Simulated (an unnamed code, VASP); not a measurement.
# Si3N4: VASP beside the unnamed code

INCAR

```
SYSTEM = Si3N4
  PREC = Accurate
  ENCUT = 520
  EDIFF = 1E-6
  ISMEAR = 0
  SIGMA = 0.02
  LREAL = Auto
  LASPH = .TRUE.
  NELM = 100
  ALGO = Normal
  ISIF = 2
  LWAVE = .FALSE.
  LCHARG = .FALSE.
  GGA = PS
  NBANDS = 84
```

KPOINTS

```
regular mesh
0
G
  6 6 6
  0 0 0
```

POSCAR

```
Si3N4
1.0
    7.7712327430      0.0000000000      0.0000000000
   -3.8856163715      6.7300849742      0.0000000000
    0.0000000000      0.0000000000      5.6334481312
Si N
12 16
Direct
    0.0825020043      0.5707627296      0.1961761200
    0.4882607253      0.9174979957      0.1961761200
    0.9140818231      0.1675216591      0.9887804381
    0.5707627296      0.0825020043      0.6961761200
    0.0859181769      0.2534398360      0.4887804381
    0.1675216591      0.9140818231      0.4887804381
    0.4292372704      0.5117392747      0.1961761200
    0.7465601640      0.8324783409      0.4887804381
    0.9174979957      0.4882607253      0.6961761200
    0.5117392747      0.4292372704      0.6961761200
    0.8324783409      0.7465601640      0.9887804381
    0.2534398360      0.0859181769      0.9887804381
    0.3442414741      0.3895063598      0.4688977713
    0.0452648857      0.6557585259      0.4688977713
    0.3895063598      0.3442414741      0.9688977713
    0.6104936402      0.9547351143      0.4688977713
    0.0000000000      0.0000000000      0.9895832154
    0.9960610739      0.3151285645      0.7351037071
    0.0000000000      0.0000000000      0.4895832154
    0.6666666667      0.3333333333      0.6396703550
    0.6809325094      0.6848714355      0.2351037071
    0.6557585259      0.0452648857      0.9688977713
    0.9547351143      0.6104936402      0.9688977713
    0.3333333333      0.6666666667      0.1396703550
    0.0039389261      0.3190674906      0.2351037071
    0.3190674906      0.0039389261      0.7351037071
    0.6848714355      0.6809325094      0.7351037071
    0.3151285645      0.9960610739      0.2351037071
```

Input for the unnamed code:

```yaml
crystal:
  lattice:
    - [7.771232743, 0.0, 0.0]
    - [-3.8856163715, 6.7300849742, 0.0]
    - [0.0, 0.0, 5.6334481312]
  atoms:
    - { symbol: Si, position: [0.0825020043, 0.5707627296, 0.19617612] }
    - { symbol: Si, position: [0.4882607253, 0.9174979957, 0.19617612] }
    - { symbol: Si, position: [0.9140818231, 0.1675216591, 0.9887804381] }
    - { symbol: Si, position: [0.5707627296, 0.0825020043, 0.69617612] }
    - { symbol: Si, position: [0.0859181769, 0.253439836, 0.4887804381] }
    - { symbol: Si, position: [0.1675216591, 0.9140818231, 0.4887804381] }
    - { symbol: Si, position: [0.4292372704, 0.5117392747, 0.19617612] }
    - { symbol: Si, position: [0.746560164, 0.8324783409, 0.4887804381] }
    - { symbol: Si, position: [0.9174979957, 0.4882607253, 0.69617612] }
    - { symbol: Si, position: [0.5117392747, 0.4292372704, 0.69617612] }
    - { symbol: Si, position: [0.8324783409, 0.746560164, 0.9887804381] }
    - { symbol: Si, position: [0.253439836, 0.0859181769, 0.9887804381] }
    - { symbol: "N", position: [0.3442414741, 0.3895063598, 0.4688977713] }
    - { symbol: "N", position: [0.0452648857, 0.6557585259, 0.4688977713] }
    - { symbol: "N", position: [0.3895063598, 0.3442414741, 0.9688977713] }
    - { symbol: "N", position: [0.6104936402, 0.9547351143, 0.4688977713] }
    - { symbol: "N", position: [0.0, 0.0, 0.9895832154] }
    - { symbol: "N", position: [0.9960610739, 0.3151285645, 0.7351037071] }
    - { symbol: "N", position: [0.0, 0.0, 0.4895832154] }
    - { symbol: "N", position: [0.6666666667, 0.3333333333, 0.639670355] }
    - { symbol: "N", position: [0.6809325094, 0.6848714355, 0.2351037071] }
    - { symbol: "N", position: [0.6557585259, 0.0452648857, 0.9688977713] }
    - { symbol: "N", position: [0.9547351143, 0.6104936402, 0.9688977713] }
    - { symbol: "N", position: [0.3333333333, 0.6666666667, 0.139670355] }
    - { symbol: "N", position: [0.0039389261, 0.3190674906, 0.2351037071] }
    - { symbol: "N", position: [0.3190674906, 0.0039389261, 0.7351037071] }
    - { symbol: "N", position: [0.6848714355, 0.6809325094, 0.7351037071] }
    - { symbol: "N", position: [0.3151285645, 0.9960610739, 0.2351037071] }
basis:
  ecutwfc: 420
kpoints:
  mp_grid: { grid: [6, 6, 6] }
hamiltonian:
  xc: pbesol
scf:
  occupations: { method: gaussian, width: 0.02 }
output:
  forces: true
  stress: true
  eigenvalues: true
```

Alike in both runs: task single point; functional PBEsol; k mesh 6 × 6 × 6; occupations gaussian, width 0.02 eV; no spin polarisation.

```csv
,VASP,unnamed code
version,VASP 6.6.1,unnamed code
potentials or method,"VASP PAW PBE potentials, release 64 (Si, N), cutoff 520 eV","scalar-relativistic, plane waves, PAW"
valence electrons in the cell,128,128
```

```tsv
	VASP	unnamed code	unnamed code less VASP
gap on the k mesh at the Fermi level (eV)	4.54	4.55	+0.008
least direct gap on the mesh (eV)	4.61	4.61	+0.008
pressure (GPa)	0.2	0.0	-0.21
rms of the force components (eV/Å)	0.004	0.000	-0.0037
```

VASP's potentials were made for PBE, not for PBEsol. Atom by atom the forces differ by 0.004 eV/Å (rms over components).

Time and hardware:

|  | VASP | unnamed code |
| --- | --- | --- |
| wall time | not given | 4.1 s |
| run on | 1 core | 8 threads |
| processor | Intel Xeon 6975P-C (Granite Rapids) | AMD EPYC 9R45 (Zen 5) |
| launch command | `mpirun -np 1 vasp_std > vasp.out` | `dft run input.yaml --threads 8 --pin off --max-ram 20480MiB --backend cpu --events-out ev --progress --plain --runs-dir out` |

Each run was timed once on a host shared with other jobs, which can slow it. A time includes anything else that the run computed. The unnamed code was a development build.
